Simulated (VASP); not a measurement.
KGeIr: single point with PBE

System: KGeIr, a sheet with vacuum.

```
CELL_PARAMETERS angstrom
4.73787 0.00000 0.00000
0.00000 4.73787 0.00000
0.00000 0.00000 28.85694
ATOMIC_POSITIONS crystal
K 0.00000 0.00000 0.27603
Ge 0.50000 0.50000 0.34375
Ir 0.50000 0.50000 0.26826
```

```
Program                : VASP 6.6.1
Task                   : single point
Functional             : PBE
Potentials or basis    : VASP PAW PBE potentials, release 64 (K_sv, Ge_d, Ir_sv_GW)
Cutoff                 : 420 eV
k mesh                 : 8 × 8 × 1
Occupations            : gaussian, width 0.01 eV
Spin                   : no spin polarisation
Dipole correction      : yes
Further INCAR settings : ALGO = Normal; EDIFF = 1e-06; NBANDS = 27; NELMDL = -8
```

The band gap on the k mesh is 0.14 eV (least direct gap 0.20 eV) and the ionisation potential of the upper face is 3.91 eV.

Levels at points of the mesh, in eV from the valence-band top:
| k point | band 18 | band 19 | band 20 | band 21 | band 22 | band 23 |
| --- | --- | --- | --- | --- | --- | --- |
| (0.00, 0.00, 0.00) | -1.65 | -0.67 | -0.38 | 1.35 | 1.75 | 1.75 |
| (0.50, 0.00, 0.00) | -0.91 | -0.22 | -0.07 | 0.14 | 1.83 | 1.92 |
| (0.50, 0.50, 0.00) | -0.53 | -0.53 | 0.00 | 0.63 | 0.63 | 2.62 |

Wall time 5.7 min on 1 thread of AMD EPYC 7R13 Processor (Zen 3), with other jobs on the host, peak memory 0.6 GiB.

Caveat: spin-orbit coupling is left out, which moves the levels of the heavy elements.
